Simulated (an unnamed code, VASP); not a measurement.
# One calculation of BaTiO3, two programs

```
CELL_PARAMETERS angstrom
3.99980 -0.06000 -0.06000
-0.06000 3.99980 -0.06000
-0.06027 -0.06027 4.01800
ATOMIC_POSITIONS crystal
Ba 0.00000 0.00000 0.00000
Ti 0.50000 0.50000 0.50000
O 0.50000 0.50000 0.00000
O 0.50000 0.00000 0.50000
O 0.00000 0.50000 0.50000
```

Change from the starting cell: equal xy, yz and zx shear strains of -3 %.

Alike in both runs: task single point; functional PBEsol; k mesh 7 × 7 × 7; occupations fermi-dirac, width 0.03 eV; no spin polarisation.

|  | VASP | unnamed code |
| --- | --- | --- |
| version | VASP 6.6.1 | unnamed code |
| potentials or method | VASP PAW PBE potentials, release 64 (Ba_sv, Ti_sv, O), cutoff 520 eV | all-electron LAPW, scalar-relativistic |

The unnamed code gave:

- gap on the k mesh at the Fermi level (eV): 1.58
- pressure (GPa): -4.3
- traceless stress, the component that is largest in VASP (GPa): 3.64

Q: Estimate VASP's values.

A: gap on the k mesh at the Fermi level (eV): 1.55; pressure (GPa): -2.5; traceless stress, the component that is largest in VASP (GPa): 3.76.

VASP's potentials were made for PBE, not for PBEsol. The unnamed code ran all-electron here, and VASP with PAW potentials.

Neither program's run includes spin-orbit coupling.

Cost of the runs:

|  | VASP | unnamed code |
| --- | --- | --- |
| wall time | not given | 70 s |
| run on | 1 core | 2 threads |
| processor | Intel Xeon 6975P-C (Granite Rapids) | Intel Xeon Platinum 8488C (Sapphire Rapids) |
| launch command | `mpirun -np 1 vasp_std > vasp.out` | `dft run input.yaml --threads 2 --pin off --max-ram 8192MiB --backend cpu --events-out ev --progress --plain --runs-dir out` |

Each run was timed once on a host shared with other jobs, which can slow it. A run may also have computed things that aren't shown. The unnamed code was a development build. These times show the scale of the cost.
